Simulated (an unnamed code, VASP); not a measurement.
# One calculation of C, two programs

File INCAR:

```
PREC = Accurate
ENCUT = 1300
EDIFF = 1E-6
ISMEAR = 0
SIGMA = 0.05
LREAL = False
LASPH = True
NELM = 120
ALGO = Normal
ISIF = 2
LWAVE = False
LCHARG = True
GGA = CA
LELF = True
LVHAR = True
NBANDS = 26
GGA_COMPAT = False
```

File KPOINTS:

```
regular mesh
0
Gamma
  12 12 4
```

File POSCAR:

```
C
1.0
    2.5767618147      0.0000000000      0.0000000000
   -1.2883809073      2.2315411910      0.0000000000
    0.0000000000      0.0000000000      7.6392674604
C
8
Direct
    0.0000000000      0.0000000000      0.0870930396
    0.0000000000      0.0000000000      0.5870930396
    0.0000000000      0.0000000000      0.4129069604
    0.0000000000      0.0000000000      0.9129069604
    0.3333333333      0.6666666667      0.1600876728
    0.6666666667      0.3333333333      0.6600876728
    0.3333333333      0.6666666667      0.3399123272
    0.6666666667      0.3333333333      0.8399123272
```

Input for the unnamed code:

```yaml
crystal:
  lattice:
    - [2.5767618147, 0.0, 0.0]
    - [-1.2883809073, 2.231541191, 0.0]
    - [0.0, 0.0, 7.6392674604]
  atoms:
    - { symbol: C, position: [0.0, 0.0, 0.0870930396] }
    - { symbol: C, position: [0.0, 0.0, 0.5870930396] }
    - { symbol: C, position: [0.0, 0.0, 0.4129069604] }
    - { symbol: C, position: [0.0, 0.0, 0.9129069604] }
    - { symbol: C, position: [0.3333333333, 0.6666666667, 0.1600876728] }
    - { symbol: C, position: [0.6666666667, 0.3333333333, 0.6600876728] }
    - { symbol: C, position: [0.3333333333, 0.6666666667, 0.3399123272] }
    - { symbol: C, position: [0.6666666667, 0.3333333333, 0.8399123272] }
basis:
  ecutwfc: 520.0
kpoints:
  mp_grid: { grid: [12, 12, 4] }
hamiltonian:
  xc: lda
  pseudopotentials: { kind: paw, paw: { folder: soft_1 } }
scf:
  occupations: { method: gaussian, width: 0.05 }
output:
  forces: true
  stress: true
  eigenvalues: true
```

Change from the starting cell: mode 21 frozen in at -0.048 Å, strain +e along z and -e/2 along x and y -0.0700.

Alike in both runs: task single point; functional LDA; k mesh 12 × 12 × 4; occupations gaussian, width 0.05 eV; no spin polarisation.

```csv
,VASP,unnamed code
version,VASP 6.6.1,unnamed code
potentials or method,"VASP PAW LDA potentials, release 64 (C_h)","scalar-relativistic, plane waves, PAW"
plane-wave cutoff (eV),1300,520
valence electrons in the cell,32,32
```

The unnamed code gave:

* gap on the k mesh at the Fermi level (eV): 2.51
* least direct gap on the mesh (eV): 2.55
* pressure (GPa): 21.4
* traceless stress, the component that is largest in VASP (GPa): 124.92
* rms of the force components (eV/Å): 3.496

Task: Which values does VASP return?

Result: gap on the k mesh at the Fermi level (eV): 2.50; least direct gap on the mesh (eV): 2.55; pressure (GPa): 22.4; traceless stress, the component that is largest in VASP (GPa): 125.31; rms of the force components (eV/Å): 3.510.

The unnamed code warns that its potentials were made for another functional, while VASP's fit it. LDA's correlation is that of Perdew and Zunger in VASP and of Perdew and Wang (1992) in the unnamed code. Atom by atom the forces differ by 0.014 eV/Å (rms over components).

How long it took:

- unnamed code: 4.7 s of wall time on 2 threads of an Arm Neoverse N1, started by `dft run input.yaml --threads 2 --pin off --max-ram 4096MiB --backend cpu --events-out ev --progress --plain --runs-dir out`.

Each time is that of a single run on a host shared with other jobs, which can slow it. A time includes anything else that the run computed. The unnamed code was a development build. These times show the scale of the cost.
